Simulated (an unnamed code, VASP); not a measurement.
# One calculation of C, two programs

The input INCAR:

```
  ALGO = Normal
  EDIFF = 1E-6
  ENCUT = 600
  GGA = PE
  GGA_COMPAT = False
  ISIF = 2
  ISMEAR = 0
  IVDW = 12
  LASPH = True
  LCHARG = False
  LREAL = False
  LWAVE = False
  NBANDS = 16
  NELM = 120
  PREC = Accurate
  SIGMA = 0.15
```

File KPOINTS:

```
k-points
0
Gamma
  24 24 2
```

Contents of POSCAR:

```
C
1.0
    2.2187410705      0.0000000000      0.0000000000
   -1.1093705352      1.9214861315      0.0000000000
    0.0000000000      0.0000000000     23.9222939139
C
4
Direct
    0.0000000000      0.0000000000      0.5711557753
    0.0000000000      0.0000000000      0.4288442247
    0.3333333333      0.6666666667      0.4288237756
    0.6666666667      0.3333333333      0.5711762244
```

Input for the unnamed code:

```yaml
crystal:
  lattice:
    - [2.2187410705, 0.0, 0.0]
    - [-1.1093705352, 1.9214861315, 0.0]
    - [0.0, 0.0, 23.9222939139]
  atoms:
    - { symbol: C, position: [0.0, 0.0, 0.5711557753] }
    - { symbol: C, position: [0.0, 0.0, 0.4288442247] }
    - { symbol: C, position: [0.3333333333, 0.6666666667, 0.4288237756] }
    - { symbol: C, position: [0.6666666667, 0.3333333333, 0.5711762244] }
basis:
  ecutwfc: 420
kpoints:
  mp_grid: { grid: [24, 24, 2] }
hamiltonian:
  xc: pbe
  dispersion: d3bj
scf:
  occupations: { method: gaussian, width: 0.15 }
output:
  forces: true
  stress: true
  eigenvalues: true
```

Change from the starting cell: strain -0.1000 x Voigt [1, 1, 0, 0, 0, 0], atoms carried along.

Alike in both runs: task single point; functional PBE; dispersion D3(BJ); k mesh 24 × 24 × 2; occupations gaussian, width 0.15 eV; no spin polarisation.

|  | VASP | unnamed code |
| --- | --- | --- |
| version | VASP 6.6.1 | unnamed code |
| potentials or method | VASP PAW PBE potentials, release 64 (C) | scalar-relativistic, plane waves, PAW |
| plane-wave cutoff (eV) | 600 | 420 |
| valence electrons in the cell | 16 | 16 |

```csv
,VASP,unnamed code,unnamed code less VASP
gap on the k mesh at the Fermi level (eV),none,none,-
rms of the force components (eV/Å),0.006,0.006,+0.0002
```

Atom by atom the forces differ by 0.000 eV/Å (rms over components). A gap of «none» marks a metal or a gap that the smearing closes.

Cost of the runs:

|  | unnamed code | VASP |
| --- | --- | --- |
| wall time | 6.2 s | not given |
| run on | 1 thread | 1 core |
| processor | Intel Xeon 6975P-C (Granite Rapids) | AMD EPYC 9R45 (Zen 5) |
| launch command | `dft run input.yaml --threads 1 --pin off --max-ram 2560MiB --backend cpu --events-out ev --progress --plain --runs-dir out` | `mpirun -np 1 vasp_std > vasp.out` |

Each time is that of a single run on a host shared with other jobs, which can slow it. A time includes anything else that the run computed. The unnamed code was a development build. These times show the scale of the cost.
